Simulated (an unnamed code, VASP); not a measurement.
# One calculation of TlCrF4, two programs

```
Cr Tl F
1.0
    -3.24991    3.24991    3.50022
     3.24991   -3.24991    3.50022
     3.24991    3.24991   -3.50022
Cr Tl F
1 1 4
Direct
  0.50000 0.50000 0.00000
  0.00000 0.00000 0.00000
  0.00000 0.32005 0.32005
  0.00000 0.67995 0.67995
  0.32005 0.00000 0.32005
  0.67995 0.00000 0.67995
```

Alike in both runs: functional PBE; k mesh 3 × 3 × 3; occupations gaussian, width 0.15 eV; collinear spin.

The unnamed code relaxed the structure, and its values are those at the end. VASP's run is a single point on that final structure, the one shown.

```csv
,VASP,unnamed code
version,VASP 6.6.1,unnamed code
potentials or method,"VASP PAW PBE potentials, release 64 (Cr_sv, Tl_d, F)","scalar-relativistic, plane waves, PAW"
plane-wave cutoff (eV),700,420
valence electrons in the cell,55,55
```

VASP gave:

| Item | Value |
| --- | --- |
| gap on the k mesh at the Fermi level (eV) | none |
| pressure (GPa) | 0.1 |
| rms of the force components (eV/Å) | 0.038 |
| net moment per atom (μB) | 0.83 |
| size of the moment on the site where the two differ most (μB) | 3.99 |

What did the unnamed code give for the same quantities?

gap on the k mesh at the Fermi level (eV): none; pressure (GPa): 0.2; rms of the force components (eV/Å): 0.002; net moment per atom (μB): 0.83; size of the moment on the site where the two differ most (μB): 4.63.

Site moments also hang on the region over which each program counts them. A gap of «none» marks a metal or a gap that the smearing closes.

The k mesh is coarse, so the values compare programs but aren't converged. Neither program's run includes spin-orbit coupling.

Run times:

- unnamed code: 28 s of wall time on 1 thread of an Intel Xeon 6975P-C (Granite Rapids), started by `dft run input.yaml --threads 1 --pin off --max-ram 2560MiB --backend cpu --events-out ev --progress --plain --runs-dir out`.

Each run was timed once on a shared host, so it is rough. The unnamed code's time covers its whole relaxation, of 15 steps. The unnamed code was a development build. These times show the scale of the cost.
